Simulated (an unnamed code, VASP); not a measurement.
# Hg: VASP beside the unnamed code

```
CELL_PARAMETERS angstrom
1.74632 1.00824 2.14788
-1.74632 1.00824 2.14788
0.00000 -2.01648 2.14788
ATOMIC_POSITIONS crystal
Hg 0.00000 0.00000 0.00000
```

Alike in both runs: task single point; functional LDA; k mesh 11 × 11 × 11; occupations fermi-dirac, width 0.1 eV; no spin polarisation.

|  | VASP | unnamed code |
| --- | --- | --- |
| version | VASP 6.6.1 | unnamed code |
| potentials or method | VASP PAW LDA potentials, release 64 (Hg_sv_GW), cutoff 500 eV | plane waves (500 eV) with PAW, scalar-relativistic |
| valence electrons in the cell | 20 | 20 |

The unnamed code gave:

* pressure (GPa): 0.0
* traceless stress, the component that is largest in VASP (GPa): -0.02

Estimate VASP's values.

pressure (GPa): -1.1; traceless stress, the component that is largest in VASP (GPa): 0.11.

LDA's correlation is that of Perdew and Zunger in VASP and of Perdew and Wang (1992) in the unnamed code.

Neither program's run includes spin-orbit coupling.

How long it took:

- unnamed code: 1.1 s of wall time on 2 threads of an Arm Neoverse V2, started by `dft run input.yaml --threads 2 --pin off --max-ram 5120MiB --backend cpu --events-out ev --progress --plain --runs-dir out`.

Each time is that of a single run on a host shared with other jobs, which can slow it. A run may also have computed things that aren't shown. The unnamed code was a development build.
